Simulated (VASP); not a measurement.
# LiIn2Ru in VASP: notebook

LiIn2Ru is run at these levels: PBE; tasks: single point.

Program: VASP 6.6.1. These are calculated values, not measurements. Logs are shortened: lines on timing, memory, paths and dates and some standing lists are left out, and cuts for length are marked.

## Step 1: The cell of the first run

The cell holds a disordered packing, 8 atoms: a = 5.512 Å, b = 5.616 Å, c = 5.221 Å, α = 96.32°, β = 90.08°, γ = 87.17°.

## Step 2: Single point, PBE

INCAR reads:

```
SYSTEM = LiIn2Ru
ALGO = Normal
EDIFF = 1E-7
ENCUT = 520
GGA = PE
ISIF = 2
ISMEAR = 1
LASPH = .TRUE.
LCHARG = .FALSE.
LREAL = .FALSE.
LWAVE = .FALSE.
NBANDS = 53
NELM = 60
PREC = Accurate
SIGMA = 0.15
```

KPOINTS reads:

```
k-points
0
G
  3 3 3
  0 0 0
```

POSCAR reads:

```
LiIn2Ru
1.0
    5.4634600000      0.7100790000      0.1553620000
   -0.4254310000      5.5649350000     -0.6272920000
   -0.1552140000     -0.0033200000      5.2189480000
In Li Ru
4 2 2
Direct
    0.6518645041      0.7732573303      0.7900833969
    0.4770004457      0.3006938705      0.6662180034
    0.0566526339      0.0073518671      0.7932253973
    0.7838802904      0.3908523477      0.1303742327
    0.3642688293      0.1084051721      0.2187899100
    1.0416219814      0.4653199842      0.5223980061
    0.3497163103      0.7046607951      0.4173884189
    0.8219927905      0.8929373870      0.3139567659
```

Potentials or basis: VASP PAW PBE potentials, release 64 (In_d, Li_sv, Ru_pv).

Run with:

```console
> cat potpaw_PBE.64/In_d/POTCAR potpaw_PBE.64/Li_sv/POTCAR potpaw_PBE.64/Ru_pv/POTCAR > POTCAR
> mpirun -np 1 vasp_std > vasp.out
```

OUTCAR:

```text
SYSTEM = LiIn2Ru
   EDIFF = 1E-7
   ENCUT = 520
   GGA = PE
   ISIF = 2
   ISMEAR = 1
   LASPH = .TRUE.
   LREAL = .FALSE.
   NELM = 60
   PREC = Accurate

 ion  position               nearest neighbor table
   1  0.652  0.773  0.790-   7 2.57   3 2.64   8 2.82   2 2.87   8 2.91   6 2.94   4 3.00   5 3.14
                             2 3.20   3 3.47   4 3.82   4 3.90
   2  0.477  0.301  0.666-   5 2.55   6 2.67   7 2.80   1 2.87   4 2.97   3 3.02   1 3.20   5 3.26
                             8 3.30   4 3.37   7 3.56   3 3.62
   3  0.057  0.007  0.793-   1 2.64   5 2.82   8 2.84   7 2.89   4 2.98   2 3.02   6 3.07   8 3.16
                             6 3.22   1 3.47   2 3.62
   4  0.784  0.391  0.130-   6 2.50   8 2.89   5 2.93   2 2.97   3 2.98   1 3.00   8 3.05   7 3.18
                             2 3.37   1 3.82   1 3.90
   5  0.364  0.108  0.219-   2 2.55   7 2.60   8 2.81   3 2.82   4 2.93   1 3.14   2 3.26
   6  0.042  0.465  0.522-   7 2.32   4 2.50   2 2.67   1 2.94   8 2.95   3 3.07   3 3.22
   7  0.350  0.705  0.417-   6 2.32   1 2.57   5 2.60   2 2.80   3 2.89   8 2.93   8 3.11   4 3.18
                             2 3.56
   8  0.822  0.893  0.314-   5 2.81   1 2.82   3 2.84   4 2.89   1 2.91   7 2.93   6 2.95   4 3.05
                             7 3.11   3 3.16   2 3.30

  LATTYP: Found a triclinic cell.
 ALAT       =     5.6163144804
 B/A-ratio  =     0.9296588773
 C/A-ratio  =     0.9813554672
 COS(alpha) =     0.0013738778
 COS(beta)  =     0.0494190476
 COS(gamma) =     0.1100198799

  Lattice vectors:

 A1 = (   0.4254310000,  -5.5649350000,   0.6272920000)
 A2 = (  -0.1552140000,  -0.0033200000,   5.2189480000)
 A3 = (  -5.4634600000,  -0.7100790000,  -0.1553620000)

Analysis of symmetry for initial positions (statically):
=====================================================================
 Subroutine PRICEL returns:
 Original cell was already a primitive cell.

 Routine SETGRP: Setting up the symmetry group for a
 triclinic supercell.

 Subroutine GETGRP returns: Found  1 space group operations
 (whereof  1 operations were pure point group operations)
 out of a pool of  2 trial point group operations.

The static configuration has the point symmetry C_1 .

Analysis of symmetry for dynamics (positions and initial velocities):
=====================================================================
 Subroutine PRICEL returns:
[... 113 lines left out ...]
   NSW    =      0    number of steps for IOM
   IBRION =     -1    ionic relax: 0-MD 1-quasi-New 2-CG
   NFREE  =      0    steps in history (QN), initial steepest desc. (CG)
   ISIF   =      2    stress and relaxation
   ISYM   =      2    0-nonsym 1-usesym 2-fastsym
   POTIM  = 0.5000    time-step for ionic-motion
   TEBEG  =    0.0;   TEEND  =   0.0 temperature during run
   PSTRESS=    0.0 pullay stress
   NELECT =      86.0000    total number of electrons
   NUPDOWN=      -1.0000    fix difference up-down
   EMIN   =  10.00;   EMAX   =-10.00  energy-range for DOS
   EFERMI =   0.00;   METHOD = LEGACY
   ISMEAR =     1;   SIGMA  =   0.15  broadening in eV -4-tet -1-fermi 0-gaus
   EFERMI_NEDOS =   21; number of points for ismear=-14 and -15
   IALGO  =     38    algorithm
   IMIX   =      4    mixing-type and parameters
     AMIX     =   0.40;   BMIX     =  1.00
     AMIX_MAG =   1.60;   BMIX_MAG =  1.00
  volume/ion in A,a.u.               =      20.06       135.34
  Fermi-wavevector in a.u.,A,eV,Ry     =   1.329840  2.513032 24.061542  1.768473
  Thomas-Fermi vector in A             =   2.458972
   LORBIT       =      0    0 simple, 1 ext, 2 COOP (PROOUT), +10 PAW based schemes
   GGA     = PE    functional components
   LHFCALC =     F    Hartree Fock is set to
   AEXX    =    0.0000 exact exchange contribution
   IVDW    =     0    specifies the selected vdW correction
   LEPSILON=     F    determine dielectric tensor
   LRPA    =     F    only Hartree local field effects (RPA)
 non-spin polarized calculation
 Methfessel and Paxton  Order N= 1 SIGMA  =   0.15
  energy-cutoff  :      520.00
  volume of cell :      160.44
 maximum number of plane-waves:      4336
 NGX is ok and might be reduce to    42

 number of electron      86.0000013 magnetization

 Free energy of the ion-electron system (eV)
  ---------------------------------------------------
  ext. energy  EPLUGINS =         0.00000000
  ---------------------------------------------------
  free energy    TOTEN  =       -29.87370438 eV

  energy without entropy =      -29.87068985  energy(sigma->0) =      -29.87269954

 E-fermi :   6.9673     XC(G=0): -10.4658

 val. band max:        6.9534950322   @ k =  -0.0000  -0.3333   0.3333
 cond. band min:       6.9783374085   @ k =   0.3333   0.3333  -0.0000
 fundamental gap:      0.0248423763
 Fermi energy:         6.9672654072

 k-point     1 :       0.0000    0.0000    0.0000
  band No.  band energies     occupation
      1     -39.0924      2.00000
      2     -39.0785      2.00000
      3     -34.9988      2.00000
      4     -34.9362      2.00000
      5     -34.8868      2.00000
      6     -34.8382      2.00000
[... 773 lines left out ...]
     52      12.5510      0.00000
     53      12.6725      0.00000

------------------------ aborting loop because EDIFF is reached ----------------------------------------

  FORCE on cell =-STRESS in cart. coord.  units (eV):
  Direction    XX          YY          ZZ          XY          YZ          ZX
  --------------------------------------------------------------------------------------
  -------------------------------------------------------------------------------------
  Total       -0.6871395     -0.3958970      0.1717444      4.7890904      1.0181641      3.2931067
  in kB       -6.8616788     -3.9533714      1.7150154     47.8231830     10.1672432     32.8845005
  external PRESSURE =      -3.0333449 kB  Pullay stress =       0.0000000 kB

 VOLUME and BASIS-vectors are now :
 -----------------------------------------------------------------------------
  energy-cutoff  :      520.00
  volume of cell :      160.44
      direct lattice vectors                 reciprocal lattice vectors
     5.463460000  0.710079000  0.155362000     0.181003421  0.014445276  0.005392317
    -0.425431000  5.564935000 -0.627292000    -0.023100690  0.177865916 -0.000573877
    -0.155214000 -0.003320000  5.218948000    -0.008164851  0.020948593  0.191379997

 POSITION                                       TOTAL-FORCE (eV/Angst)
 -----------------------------------------------------------------------------------
      3.10984      4.76338      3.73962        -0.953035      0.081097      1.110475
      2.37474      2.00984      3.36244         0.396309     -0.269136     -0.009673
      0.18327      0.07851      4.14399         1.363035      0.118112     -0.377597
      4.09618      2.73125      0.55702        -0.338848      0.029211      0.383480
      1.91009      0.86120      1.13044        -0.353761      0.047948     -0.583821
     -0.05164      2.61730      2.44094        -0.625222     -0.374346      0.809562
      1.54609      4.16833      1.79063         0.387799      0.421247     -1.084151
      4.06231      5.55178      1.20610         0.123722     -0.054132     -0.248276
 -----------------------------------------------------------------------------------
    total drift:                                0.000304      0.001340      0.000454

  FREE ENERGIE OF THE ION-ELECTRON SYSTEM (eV)
  ---------------------------------------------------
  free  energy   TOTEN  =       -29.8737043766 eV

  energy  without entropy=      -29.8706898524  energy(sigma->0) =      -29.87269954
```

stdout:

```text
POSCAR found type information on POSCAR InLiRu
 POSCAR found :  3 types and       8 ions
 scaLAPACK will be used
 LDA part: xc-table for (Slater+PW92), standard interpolation
 POSCAR, INCAR and KPOINTS ok, starting setup
 FFT: planning ... GRIDC
 FFT: planning ... GRID_SOFT
 FFT: planning ... GRID
 WAVECAR not read
 entering main loop
```

Run time: 2.8 min. Hardware: 1 thread of Intel Xeon (Emerald Rapids), shared host; peak memory 0.3 GiB.

Results:

- Free energy: -29.8737 eV
- Largest force: 1.466 eV/Å
- Band gap on the k mesh: zero (bands 43 and 44 overlap by 0.14 eV)

Forces in eV/Å, atoms in the order of the input:
```
In  -0.953  0.081  1.110
In   0.396 -0.269 -0.010
In   1.363  0.118 -0.378
In  -0.339  0.029  0.383
Li  -0.354  0.048 -0.584
Li  -0.625 -0.374  0.810
Ru   0.388  0.421 -1.084
Ru   0.124 -0.054 -0.248
```

Levels at points of the mesh, in eV from the Fermi level:
```
           k point  band 39  band 40  band 41  band 42  band 43  band 44  band 45  band 46  band 47  band 48
(0.00, 0.00, 0.00)    -1.21    -1.05    -0.88    -0.61    -0.48     0.51     0.65     2.02     2.43     2.60
```

Caveat: the k points lie up to 0.40 Å⁻¹ apart; the cutoff is under 1.25 times the usual one of these potentials, so pressure, stress and relaxed cells hold a basis-set (Pulay) error; spin-orbit coupling is left out, which moves the levels of the heavy elements.

## Step 3: Single point, PBE

This run uses another cell than the first one, of 20.60 Å³/atom.

INCAR reads:

```
PREC = Accurate
ENCUT = 520
EDIFF = 1E-6
ISMEAR = 1
SIGMA = 0.15
LREAL = F
LASPH = T
NELM = 80
ALGO = Normal
ISIF = 2
LWAVE = F
LCHARG = T
GGA = PE
LELF = T
LVHAR = T
NBANDS = 53
```

KPOINTS reads:

```
regular mesh
0
Gamma
  3 3 3
```

POSCAR reads:

```
LiIn2Ru
1.0
    5.5126830000      0.7164770000      0.1567620000
   -0.4292640000      5.6150720000     -0.6329440000
   -0.1566120000     -0.0033500000      5.2659680000
In Li Ru
4 2 2
Direct
    0.5798058282      0.8355738869      0.7919632168
    0.5098920075      0.2708448030      0.5970045587
    0.0693897891     -0.0216141106      0.8004180421
    0.7602408309      0.4211686262      0.1797702306
    0.1823106633      0.1914187932      0.3321501370
    1.0802373504      0.5400168861      0.8134068191
    0.3399929421      0.7022072174      0.3517037839
    0.8265240460      0.8767947432      0.2925614834
```

Potentials or basis: VASP PAW PBE potentials, release 64 (In_d, Li_sv, Ru_pv).

Run with:

```console
> cat potpaw_PBE.64/In_d/POTCAR potpaw_PBE.64/Li_sv/POTCAR potpaw_PBE.64/Ru_pv/POTCAR > POTCAR
> mpirun -np 1 vasp_std > vasp.out
```

It took 3.7 min on 1 thread of Intel Xeon (Emerald Rapids), shared host; peak memory 0.3 GiB.

The run converged. Its results:

| Property | Result |
| --- | --- |
| Free energy | -30.0190 eV |
| Largest force | 1.523 eV/Å |
| Band gap on the k mesh | zero (bands 43 and 44 overlap by 0.20 eV) |

Forces on the atoms (eV/Å):
```
In   0.268 -1.105  0.997
In   0.786  1.087  0.722
In  -0.255  0.911 -0.296
In  -0.016 -0.609 -0.412
Li  -0.782 -0.324 -1.061
Li   0.275 -0.609  0.013
Ru  -0.346 -0.010  0.249
Ru   0.071  0.659 -0.211
```

Levels at points of the mesh, in eV from the Fermi level:
```
           k point  band 41  band 42  band 43  band 44  band 45  band 46
(0.00, 0.00, 0.00)    -0.83    -0.61    -0.36     0.25     0.88     1.62
```

Caveat: the k points lie up to 0.40 Å⁻¹ apart; the cutoff is under 1.25 times the usual one of these potentials, so pressure, stress and relaxed cells hold a basis-set (Pulay) error; spin-orbit coupling is left out, which moves the levels of the heavy elements.

## Step 4: Single point, PBE

This run uses another cell than the first one, of 21.10 Å³/atom.

INCAR reads:

```
ALGO     = Normal         # electronic algorithm
EDIFF    = 1E-6           # SCF threshold, eV
ENCUT    = 520            # plane-wave cutoff, eV
GGA      = PE             # functional
ISIF     = 2              # what is computed and relaxed
ISMEAR   = 1              # smearing method
LASPH    = T              # aspherical terms in the spheres
LCHARG   = T              # write CHGCAR
LELF     = T              # ELF
LREAL    = F              # projectors in reciprocal space
LVHAR    = T            
LWAVE    = F              # write WAVECAR
NBANDS   = 53             # bands
NELM     = 80             # most SCF steps
PREC     = Accurate       # precision mode
SIGMA    = 0.15           # smearing width, eV
```

KPOINTS reads:

```
k-points
0
Gamma
  3 3 3
```

POSCAR reads:

```
LiIn2Ru
1.0
    5.5570230000      0.7222390000      0.1580230000
   -0.4327170000      5.6602360000     -0.6380350000
   -0.1578720000     -0.0033770000      5.3083230000
In Li Ru
4 2 2
Direct
    0.6361810420      0.8071722998      0.7893008661
    0.4901826153      0.2932042981      0.6270433199
    0.0641780738     -0.0156232531      0.8041481662
    0.7801861894      0.4007528522      0.1568297528
    0.1675771128      0.1566151468      0.2642636680
    0.9714347590      0.4830859531      0.7001988596
    0.3486601749      0.7019281050      0.3976030418
    0.8299543746      0.8902637943      0.3019235227
```

Run with:

```console
> cat potpaw_PBE.64/In_d/POTCAR potpaw_PBE.64/Li_sv/POTCAR potpaw_PBE.64/Ru_pv/POTCAR > POTCAR
> mpirun -np 1 vasp_std > vasp.out
```

It took 3.5 min on 1 thread of Intel Xeon (Emerald Rapids), shared host; peak memory 0.3 GiB.

The run converged. Its results:

- Free energy: -29.8759 eV
- Largest force: 2.074 eV/Å
- Band gap on the k mesh: zero (bands 43 and 44 overlap by 0.12 eV)

Forces on the atoms (eV/Å):
```
In  -1.952 -0.257  0.652
In  -0.004  0.070 -0.135
In   1.446  0.162 -0.784
In  -0.737  0.157  0.415
Li   0.933  0.302  0.426
Li   0.821 -0.100 -0.508
Ru  -0.121  0.070 -0.051
Ru  -0.386 -0.403 -0.014
```

Levels at points of the mesh, in eV from the Fermi level:
| k point | band 39 | band 40 | band 41 | band 42 | band 43 | band 44 | band 45 | band 46 | band 47 | band 48 |
| --- | --- | --- | --- | --- | --- | --- | --- | --- | --- | --- |
| (0.00, 0.00, 0.00) | -1.22 | -1.09 | -0.81 | -0.53 | -0.45 | 0.44 | 0.69 | 1.79 | 2.10 | 2.52 |

Caveat: the k points lie up to 0.40 Å⁻¹ apart; the cutoff is under 1.25 times the usual one of these potentials, so pressure, stress and relaxed cells hold a basis-set (Pulay) error; spin-orbit coupling is left out, which moves the levels of the heavy elements.

## Step 5: The runs side by side

```csv
cell,gap on the mesh (eV),largest force (eV/Å)
"a = 5.512, b = 5.616, c = 5.221 Å, angles 96.3, 90.1, 87.2°, 8 atoms, atomic positions A",none,1.47
"a = 5.561, b = 5.667, c = 5.268 Å, angles 96.3, 90.1, 87.2°, 8 atoms, atomic positions B",none,1.52
"a = 5.606, b = 5.712, c = 5.311 Å, angles 96.3, 90.1, 87.2°, 8 atoms, atomic positions C",none,2.07
```

Alike in all rows: task single point; level PBE; potentials or basis VASP PAW PBE potentials, release 64 (In_d, Li_sv, Ru_pv); no spin polarisation; k mesh 3 × 3 × 3; cutoff (eV) 520; smearing methfessel-paxton 0.15 eV.

Caveats: all runs use coarse meshes; the cutoff is under 1.25 times the usual one of these potentials, so pressure, stress and relaxed cells hold a basis-set (Pulay) error; spin-orbit coupling is left out, which moves the levels of the heavy elements.

Absolute energies hang on the potentials; compare differences alone.

The gap in the log of VASP goes by the Fermi energy; the results here count the filled bands.